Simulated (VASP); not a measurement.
# CsSnI3 (P4/mmm) in VASP: notebook

The runs below take CsSnI3 through single point, with PBE.

Everything below comes from runs of VASP 6.6.1. Logs are shortened: lines on timing, memory, paths and dates and some standing lists are left out, and cuts for length are marked.

### 1 The cell of the first run

It takes space group P4/mmm (No. 123, tetragonal). Conventional cell: a = 6.283 Å, b = 6.283 Å, c = 5.843 Å, α = 90.00°, β = 90.00°, γ = 90.00°. Cs (site symmetry 4/mmm) has 12 I at 4.29 to 4.44 Å and 8 Sn at 5.32 Å within 5.6 Å. Within 3.8 Å of Sn (site symmetry 4/mmm) lie 6 I at 2.92 to 3.14 Å. I (site symmetry 4/mmm) has 2 Sn at 2.92 Å within 3.8 Å. Within 4.1 Å of I (site symmetry mmm) lie 2 Sn at 3.14 Å.

### 2 Single point, PBE (normal strain along x -0.0700, normal strain along z +0.0000)

The input, INCAR:

```
SYSTEM = CsSnI3
PREC = Accurate
ENCUT = 520
EDIFF = 1E-6
ISMEAR = 0
SIGMA = 0.05
LREAL = .False.
LASPH = .True.
NELM = 60
ALGO = Normal
ISIF = 2
LWAVE = .False.
LCHARG = .False.
GGA = PE
NBANDS = 30
```

The input, KPOINTS:

```
regular mesh
0
Gamma
  6 6 6
  0 0 0
```

The input, POSCAR:

```
CsSnI3
1.0
    5.8433484180      0.0000000000      0.0000000000
    0.0000000000      6.2831703419      0.0000000000
    0.0000000000      0.0000000000      6.2831703419
Cs Sn I
1 1 3
Direct
    0.0000000000      0.0000000000      0.0000000000
    0.5000000000      0.5000000000      0.5000000000
    0.0000000000      0.5000000000      0.5000000000
    0.5000000000      0.0000000000      0.5000000000
    0.5000000000      0.5000000000      0.0000000000
```

Potentials or basis: VASP PAW PBE potentials, release 64 (Cs_sv, Sn_d, I).

Run with:

```console
> cat potpaw_PBE.64/Cs_sv/POTCAR potpaw_PBE.64/Sn_d/POTCAR potpaw_PBE.64/I/POTCAR > POTCAR
> mpirun -np 1 vasp_std > vasp.out
```

OUTCAR:

```text
SYSTEM = CsSnI3
   PREC = Accurate
   ENCUT = 520
   EDIFF = 1E-6
   ISMEAR = 0
   LREAL = .False.
   LASPH = .True.
   NELM = 60
   ISIF = 2
   GGA = PE

 ion  position               nearest neighbor table
   1  0.000  0.000  0.000-
   2  0.500  0.500  0.500-   3 2.92   3 2.92   5 3.14   5 3.14   4 3.14   4 3.14
   3  0.000  0.500  0.500-   2 2.92   2 2.92
   4  0.500  0.000  0.500-   2 3.14   2 3.14
   5  0.500  0.500  0.000-   2 3.14   2 3.14

  LATTYP: Found a simple tetragonal cell.
 ALAT       =     6.2831703419
 C/A-ratio  =     0.9300000000

  Lattice vectors:

 A1 = (   0.0000000000,   6.2831703419,   0.0000000000)
 A2 = (   0.0000000000,   0.0000000000,   6.2831703419)
 A3 = (   5.8433484180,   0.0000000000,   0.0000000000)

Analysis of symmetry for initial positions (statically):
=====================================================================
 Subroutine PRICEL returns:
 Original cell was already a primitive cell.

 Routine SETGRP: Setting up the symmetry group for a
 simple tetragonal supercell.

 Subroutine GETGRP returns: Found 16 space group operations
 (whereof 16 operations were pure point group operations)
 out of a pool of 16 trial point group operations.

The static configuration has the point symmetry D_4h.

Analysis of symmetry for dynamics (positions and initial velocities):
=====================================================================
 Subroutine PRICEL returns:
 Original cell was already a primitive cell.

 Routine SETGRP: Setting up the symmetry group for a
 simple tetragonal supercell.

 Subroutine GETGRP returns: Found 16 space group operations
 (whereof 16 operations were pure point group operations)
 out of a pool of 16 trial point group operations.

The dynamic configuration has the point symmetry D_4h.

 Subroutine INISYM returns: Found 16 space group operations
 (whereof 16 operations are pure point group operations),
 and found     1 'primitive' translations

----------------------------------------------------------------------------------------

                                     Primitive cell

  volume of cell :     230.6851

  direct lattice vectors                    reciprocal lattice vectors
     5.843348418  0.000000000  0.000000000     0.171134755  0.000000000  0.000000000
     0.000000000  6.283170342  0.000000000     0.000000000  0.159155322  0.000000000
     0.000000000  0.000000000  6.283170342     0.000000000  0.000000000  0.159155322

  length of vectors
     5.843348418  6.283170342  6.283170342     0.171134755  0.159155322  0.159155322

  position of ions in fractional coordinates (direct lattice)
     0.000000000  0.000000000  0.000000000
     0.500000000  0.500000000  0.500000000
     0.000000000  0.500000000  0.500000000
     0.500000000  0.000000000  0.500000000
     0.500000000  0.500000000  0.000000000

  ion indices of the primitive-cell ions
   primitive index   ion index
                 1           1
                 2           2
                 3           3
                 4           4
                 5           5

----------------------------------------------------------------------------------------

 KPOINTS: regular mesh

Automatic generation of k-mesh.
 Grid dimensions read from file:
 generate k-points for:    6    6    6

 Generating k-lattice:

  Cartesian coordinates                     Fractional coordinates (reciprocal lattice)
     0.028522459  0.000000000  0.000000000     0.166666667  0.000000000  0.000000000
     0.000000000  0.026525887  0.000000000     0.000000000  0.166666667  0.000000000
     0.000000000  0.000000000  0.026525887     0.000000000  0.000000000  0.166666667

  Length of vectors
     0.028522459  0.026525887  0.026525887

  Shift w.r.t. Gamma in fractional coordinates (k-lattice)
     0.000000000  0.000000000  0.000000000

 Subroutine IBZKPT returns following result:
 ===========================================

 Found     40 irreducible k-points:

 Following reciprocal coordinates:
            Coordinates               Weight
  0.000000  0.000000  0.000000      1.000000
  0.166667  0.000000  0.000000      2.000000
  0.333333  0.000000  0.000000      2.000000
  0.500000  0.000000  0.000000      1.000000
  0.000000  0.166667  0.000000      4.000000
  0.166667  0.166667  0.000000      8.000000
[... 16 lines left out ...]
  0.333333  0.333333  0.166667     16.000000
  0.500000  0.333333  0.166667      8.000000
 [... further k-points ...]
   k-points           NKPTS =     40   k-points in BZ     NKDIM =     40   number of bands    NBANDS=     30
   number of dos      NEDOS =    301   number of ions     NIONS =      5
   total plane-waves  NPLWV = 110592
   dimension x,y,z NGX =    48 NGY =   48 NGZ =   48
   dimension x,y,z NGXF=    96 NGYF=   96 NGZF=   96
   ions per type =               1   1   3
   NGX,Y,Z   is equivalent  to a cutoff of  13.66, 12.70, 12.70 a.u.
   NGXF,Y,Z  is equivalent  to a cutoff of  27.31, 25.40, 25.40 a.u.
 SYSTEM =  CsSnI3
   PREC   = accura    normal or accurate (medium, high low for compatibility)
   ISTART =      0    job   : 0-new  1-cont  2-samecut
   ICHARG =      2    charge: 1-file 2-atom 10-const
   ISPIN  =      1    spin polarized calculation?
   LNONCOLLINEAR =      F non collinear calculations
   LSORBIT =      F    spin-orbit coupling
   LASPH  =      T    aspherical Exc in radial PAW
   ENCUT  =  520.0 eV  38.22 Ry    6.18 a.u.  10.86 11.68 11.68*2*pi/ulx,y,z
   NELM   =     60;   NELMIN=  2; NELMDL= -5     # of ELM steps
   EDIFF  = 0.1E-05   stopping-criterion for ELM
   LREAL  =      F    real-space projection
   EDIFFG = 0.1E-04   stopping-criterion for IOM
   NSW    =      0    number of steps for IOM
   IBRION =     -1    ionic relax: 0-MD 1-quasi-New 2-CG
   NFREE  =      0    steps in history (QN), initial steepest desc. (CG)
   ISIF   =      2    stress and relaxation
   ISYM   =      2    0-nonsym 1-usesym 2-fastsym
   POTIM  = 0.5000    time-step for ionic-motion
   TEBEG  =    0.0;   TEEND  =   0.0 temperature during run
   PSTRESS=    0.0 pullay stress
   NELECT =      44.0000    total number of electrons
   NUPDOWN=      -1.0000    fix difference up-down
   EMIN   =  10.00;   EMAX   =-10.00  energy-range for DOS
   EFERMI =   0.00;   METHOD = LEGACY
   ISMEAR =     0;   SIGMA  =   0.05  broadening in eV -4-tet -1-fermi 0-gaus
   EFERMI_NEDOS =   21; number of points for ismear=-14 and -15
   IALGO  =     38    algorithm
   IMIX   =      4    mixing-type and parameters
     AMIX     =   0.40;   BMIX     =  1.00
     AMIX_MAG =   1.60;   BMIX_MAG =  1.00
  volume/ion in A,a.u.               =      46.14       311.35
  Fermi-wavevector in a.u.,A,eV,Ry     =   0.942365  1.780812 12.082683  0.888052
  Thomas-Fermi vector in A             =   2.069967
   LORBIT       =      0    0 simple, 1 ext, 2 COOP (PROOUT), +10 PAW based schemes
   GGA     = PE    functional components
   LHFCALC =     F    Hartree Fock is set to
   AEXX    =    0.0000 exact exchange contribution
   IVDW    =     0    specifies the selected vdW correction
   LEPSILON=     F    determine dielectric tensor
   LRPA    =     F    only Hartree local field effects (RPA)
 non-spin polarized calculation
 Gauss-broadening in eV      SIGMA  =   0.05
  energy-cutoff  :      520.00
  volume of cell :      230.69
 maximum number of plane-waves:      6248
 NGX is ok and might be reduce to    48

 number of electron      43.9999987 magnetization

 Free energy of the ion-electron system (eV)
  ---------------------------------------------------
  ext. energy  EPLUGINS =         0.00000000
  ---------------------------------------------------
  free energy    TOTEN  =       -13.84452768 eV

  energy without entropy =      -13.84426454  energy(sigma->0) =      -13.84439611

 E-fermi :   3.3531     XC(G=0):  -7.6685

 val. band max:        2.9354084411   @ k =   0.5000   0.5000   0.3333
 cond. band min:       3.3531755840   @ k =   0.5000   0.5000   0.5000
 fundamental gap:      0.4177671429
 Fermi energy:         3.3531041728

 k-point     1 :       0.0000    0.0000    0.0000
  band No.  band energies     occupation
      1     -19.1368      2.00000
      2     -18.8945      2.00000
      3     -18.8835      2.00000
      4     -18.8677      2.00000
      5     -18.8566      2.00000
      6     -18.8566      2.00000
[... 22 lines left out ...]
     29       7.6431      0.00000
     30       7.6431      0.00000

 k-point     2 :       0.1667    0.0000    0.0000
  band No.  band energies     occupation
      1     -19.1365      2.00000
      2     -18.8934      2.00000
      3     -18.8835      2.00000
      4     -18.8677      2.00000
      5     -18.8568      2.00000
      6     -18.8568      2.00000
[... 22 lines left out ...]
     29       7.5871      0.00000
     30       7.5871      0.00000

 k-point     3 :       0.3333    0.0000    0.0000
  band No.  band energies     occupation
      1     -19.1361      2.00000
      2     -18.8913      2.00000
      3     -18.8835      2.00000
      4     -18.8677      2.00000
      5     -18.8570      2.00000
      6     -18.8570      2.00000
[... 22 lines left out ...]
     29       7.2866      0.00000
     30       7.8908      0.00000

 k-point     4 :       0.5000    0.0000    0.0000
  band No.  band energies     occupation
      1     -19.1358      2.00000
      2     -18.8903      2.00000
      3     -18.8835      2.00000
      4     -18.8677      2.00000
      5     -18.8571      2.00000
      6     -18.8571      2.00000
[... 616 lines left out ...]
     29       7.7729      0.00000
     30       7.8223      0.00000

 k-point    23 :       0.3333    0.3333    0.1667
  band No.  band energies     occupation
      1     -19.1357      2.00000
      2     -18.8910      2.00000
      3     -18.8825      2.00000
      4     -18.8678      2.00000
      5     -18.8571      2.00000
      6     -18.8571      2.00000
[... 22 lines left out ...]
     29       7.9053      0.00000
     30       8.1256      0.00000

 k-point    24 :       0.5000    0.3333    0.1667
  band No.  band energies     occupation
      1     -19.1355      2.00000
      2     -18.8900      2.00000
      3     -18.8825      2.00000
      4     -18.8678      2.00000
      5     -18.8572      2.00000
      6     -18.8572      2.00000
[... 22 lines left out ...]
     29       7.9084      0.00000
     30       7.9471      0.00000

 [... further k-points ...]
[... 5 lines left out ...]
  --------------------------------------------------------------------------------------
  -------------------------------------------------------------------------------------
  Total        5.5263277      0.6070185      0.6070185      0.0000000      0.0000000      0.0000000
  in kB       38.3820149      4.2159268      4.2159268      0.0000000      0.0000000      0.0000000
  external PRESSURE =      15.6046228 kB  Pullay stress =       0.0000000 kB

 VOLUME and BASIS-vectors are now :
 -----------------------------------------------------------------------------
  energy-cutoff  :      520.00
  volume of cell :      230.69
      direct lattice vectors                 reciprocal lattice vectors
     5.843348418  0.000000000  0.000000000     0.171134755  0.000000000  0.000000000
     0.000000000  6.283170342  0.000000000     0.000000000  0.159155322  0.000000000
     0.000000000  0.000000000  6.283170342     0.000000000  0.000000000  0.159155322

 POSITION                                       TOTAL-FORCE (eV/Angst)
 -----------------------------------------------------------------------------------
      0.00000      0.00000      0.00000         0.000000      0.000000      0.000000
      2.92167      3.14159      3.14159         0.000000      0.000000      0.000000
      0.00000      3.14159      3.14159         0.000000      0.000000      0.000000
      2.92167      0.00000      3.14159         0.000000      0.000000      0.000000
      2.92167      3.14159      0.00000         0.000000      0.000000      0.000000
 -----------------------------------------------------------------------------------
    total drift:                                0.000000     -0.000000     -0.000000

  FREE ENERGIE OF THE ION-ELECTRON SYSTEM (eV)
  ---------------------------------------------------
  free  energy   TOTEN  =       -13.8445276750 eV

  energy  without entropy=      -13.8442645414  energy(sigma->0) =      -13.84439611
```

Run time: 2 min. Hardware: 1 thread of Intel Xeon 6975P-C (Granite Rapids), shared host; peak memory 0.49 GiB.

Results:

| Quantity | Value |
| --- | --- |
| Free energy | -13.8445 eV |
| Pressure | 1.6 GPa |
| Band gap on the k mesh | zero (filled and empty bands touch) |

Stress tensor (GPa, compression positive):
```
3.84 0.00 0.00
0.00 0.42 0.00
0.00 0.00 0.42
```

Caveat: the cell differs from its parent crystal (normal strain along x -0.0700, normal strain along z +0.0000); semilocal functionals underestimate gaps, and a narrow one can read as zero; spin-orbit coupling is left out, which moves the levels of the heavy elements.

### 3 Single point, PBE (normal strain along x -0.0700, normal strain along z -0.0700)

The input, INCAR:

```
SYSTEM = CsSnI3
PREC = Accurate
ENCUT = 520
EDIFF = 1E-6
ISMEAR = 0
SIGMA = 0.05
LREAL = .FALSE.
LASPH = .TRUE.
NELM = 100
ALGO = Normal
ISIF = 2
LWAVE = .FALSE.
LCHARG = .FALSE.
GGA = PE
NBANDS = 30
```

The input, KPOINTS:

```
Automatic mesh
0
G
  6 6 6
  0 0 0
```

POSCAR, as its differences from that of step 2:

```diff
@@ -4,3 +4,3 @@
     0.0000000000      6.2831703419      0.0000000000
-    0.0000000000      0.0000000000      6.2831703419
+    0.0000000000      0.0000000000      5.8433484180
 Cs Sn I
```

Potentials or basis: VASP PAW PBE potentials, release 64 (Cs_sv, Sn_d, I).

Run with:

```console
> cat potpaw_PBE.64/Cs_sv/POTCAR potpaw_PBE.64/Sn_d/POTCAR potpaw_PBE.64/I/POTCAR > POTCAR
> mpirun -np 1 vasp_std > vasp.out
```

Run time: 2 min. Hardware: 1 thread of Intel Xeon 6975P-C (Granite Rapids), shared host; peak memory 0.47 GiB.

The run converged. Its results:

```yaml
Free_energy: -13.6147 eV
Pressure: 3.4 GPa
Band_gap_on_the_k_mesh: 0.17 eV (least direct gap 0.41 eV)
```

Stress tensor (GPa, compression positive):
```
4.66 0.00 0.00
0.00 0.91 0.00
0.00 0.00 4.66
```

Levels at points of the mesh, in eV from the valence-band top:
```tsv
k point	band 18	band 19	band 20	band 21	band 22	band 23	band 24	band 25	band 26	band 27
(0.00, 0.00, 0.00)	-2.59	-2.59	-2.39	-2.39	-2.32	2.14	2.72	2.93	3.08	3.08
(0.50, 0.00, 0.00)	-2.94	-2.86	-2.62	-2.52	-1.19	1.27	3.90	3.90	3.96	3.99
(0.00, 0.50, 0.00)	-2.78	-2.78	-2.52	-2.52	-1.85	1.12	3.65	3.84	3.86	4.04
(0.50, 0.50, 0.00)	-3.02	-2.91	-2.73	-1.99	-0.55	0.66	1.09	4.09	4.33	4.83
(0.50, 0.00, 0.50)	-2.89	-2.89	-2.69	-1.77	-0.03	0.88	0.88	3.45	4.21	4.39
(0.50, 0.50, 0.50)	-2.68	-1.95	-1.95	-1.75	-0.03	0.54	0.54	0.65	2.82	3.72
```

Caveat: the cell differs from its parent crystal (normal strain along x -0.0700, normal strain along z -0.0700); the cell stands under pressure; semilocal functionals underestimate gaps, and a narrow one can read as zero; spin-orbit coupling is left out, which moves the levels of the heavy elements. A k mesh can miss the band edges.

The gap in the log of VASP goes by the Fermi energy; the results here count the filled bands.